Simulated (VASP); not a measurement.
A run of VASP 6.6.1 is set up as follows.

Contents of INCAR:

```
SYSTEM = LaHfO
PREC = Accurate ; ENCUT = 600
EDIFF = 1E-6 ; ISMEAR = 0
SIGMA = 0.2 ; LREAL = .False.
LASPH = .True. ; NELM = 200
ALGO = Normal ; ISIF = 2
LWAVE = .False. ; LCHARG = .False.
GGA = PE ; NBANDS = 20
GGA_COMPAT = .False. ; LMAXMIX = 6
```

KPOINTS

```
Automatic mesh
0
Gamma
  5 5 5
  0 0 0
```

Contents of POSCAR:

```
LaHfO
1.0
    3.5613353559      0.0000000000      0.0000000000
   -1.7806676779      3.0842068896      0.0000000000
    0.0000000000      0.0000000000      6.3898367897
La Hf O
1 1 1
Direct
    0.0000000000      0.0000000000      0.0000000000
    0.6666666667      0.3333333333      0.5000000000
    0.3333333333      0.6666666667      0.5000000000
```

Potentials or basis: VASP PAW PBE potentials, release 64 (La, Hf_pv, O).

The run is started by

```sh
$ cat potpaw_PBE.64/La/POTCAR potpaw_PBE.64/Hf_pv/POTCAR potpaw_PBE.64/O/POTCAR > POTCAR
$ mpirun -np 1 vasp_std > vasp.out
```

**Question.** Predict the pressure.

**Answer.** -0.5 GPa.

**Question.** Estimate the band gap on the k mesh.

**Answer.** Zero (an odd number of electrons rules out a gap without spin polarisation).

Stress tensor (GPa, compression positive):
```
-0.84  0.00  0.00
 0.00 -0.84  0.00
 0.00  0.00  0.13
```

Caveat: the k points lie up to 0.41 Å⁻¹ apart, too coarse for converged energies and pressures of a metal; spin-orbit coupling is left out, which moves the levels of the heavy elements.

Timing: the PBE single point behind this (3 atoms in its input) took 27 s of wall time on one MPI rank of Intel Xeon (Emerald Rapids). The host was shared, so the time is rough.
